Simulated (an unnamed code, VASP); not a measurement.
## Two plane-wave programs on BN

```
B N
1.0
     2.52311    0.00000    0.00000
    -1.26155    2.18507    0.00000
     0.00000    0.00000    4.17527
B N
2 2
Direct
  0.33333 0.66667 0.99985
  0.66667 0.33333 0.49985
  0.33333 0.66667 0.37415
  0.66667 0.33333 0.87415
```

Alike in both runs: functional LDA; k mesh 9 × 9 × 6; occupations gaussian, width 0.1 eV; no spin polarisation.

The unnamed code relaxed the structure, and its values are those at the end. VASP's run is a single point on that final structure, the one shown.

```csv
,VASP,unnamed code
version,VASP 6.6.1,unnamed code
potentials or method,"VASP PAW LDA potentials, release 64 (B_h, N_h), cutoff 910 eV","scalar-relativistic, plane waves, PAW"
valence electrons in the cell,16,16
```

```tsv
	VASP	unnamed code	unnamed code less VASP
gap on the k mesh at the Fermi level (eV)	4.90	4.92	+0.017
least direct gap on the mesh (eV)	8.28	8.28	+0.002
rms of the force components (eV/Å)	0.005	0.007	+0.0018
```

LDA's correlation is that of Perdew and Zunger in VASP and of Perdew and Wang (1992) in the unnamed code.

Noted on VASP's run: the cutoff is short for stress, so the pressure is rough.

Cost of the runs:

- unnamed code: 2.9 s of wall time on 4 threads of an Intel Xeon Platinum 8375C (Ice Lake), started by `dft run input.yaml --threads 4 --pin off --max-ram 10240MiB --backend cpu --events-out ev --progress --plain --runs-dir out`.

Each time is that of a single run on a host shared with other jobs, which can slow it. The unnamed code's time covers its whole relaxation, of 5 steps. The unnamed code was a development build. These times show the scale of the cost.
